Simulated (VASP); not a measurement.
A run of VASP 6.6.1 is set up as follows.

The input INCAR:

```
SYSTEM = PtSe2
ALGO     = Normal         ! electronic algorithm
DIPOL    = 0.5 0.5 0.500
EDIFF    = 1E-6           ! SCF threshold, eV
ENCUT    = 400            ! plane-wave cutoff, eV
GGA      = PE             ! functional
GGA_COMPAT= .False.      
IDIPOL   = 3            
ISIF     = 2              ! what is computed and relaxed
ISMEAR   = 0              ! smearing method
IVDW     = 12             ! dispersion correction
LASPH    = .True.         ! aspherical terms in the spheres
LCHARG   = .True.         ! write CHGCAR
LDIPOL   = .True.       
LELF     = .True.         ! ELF
LREAL    = .False.        ! projectors in reciprocal space
LVACPOTAV= .True.       
LVHAR    = .True.       
LWAVE    = .False.        ! write WAVECAR
NBANDS   = 18             ! bands
NELM     = 120            ! most SCF steps
NELMDL   = -8           
PREC     = Accurate       ! precision mode
SIGMA    = 0.02           ! smearing width, eV
```

The input KPOINTS:

```
k-points
0
Gamma
  9 9 1
  0 0 0
```

The input POSCAR:

```
PtSe2
1.0
    3.8910000000      0.0000000000      0.0000000000
   -1.9455000000      3.3697048461      0.0000000000
    0.0000000000      0.0000000000     32.0000000000
Pt Se
1 2
Direct
    0.0000000000      0.0000000000      0.5000000000
    0.3333333333      0.6666666667      0.5423125000
    0.6666666667      0.3333333333      0.4576875000
```

Potentials or basis: VASP PAW PBE potentials, release 64 (Pt, Se).

Run with:

```console
$ cat potpaw_PBE.64/Pt/POTCAR potpaw_PBE.64/Se/POTCAR > POTCAR
$ mpirun -np 1 vasp_std > vasp.out
```

(1) What does it give for the band gap on the k mesh?

(2) What does it give for the dispersion energy per atom?

## Answers

(1) 1.25 eV (least direct gap 1.31 eV).

(2) -0.268 eV.

Caveat: spin-orbit coupling is left out, which moves the levels of the heavy elements.

Run time: the PBE+D3(BJ) single point behind this (3 atoms in its input) took 2.8 min of wall time on one MPI rank of Intel Xeon 8481C. The host was shared with other jobs.
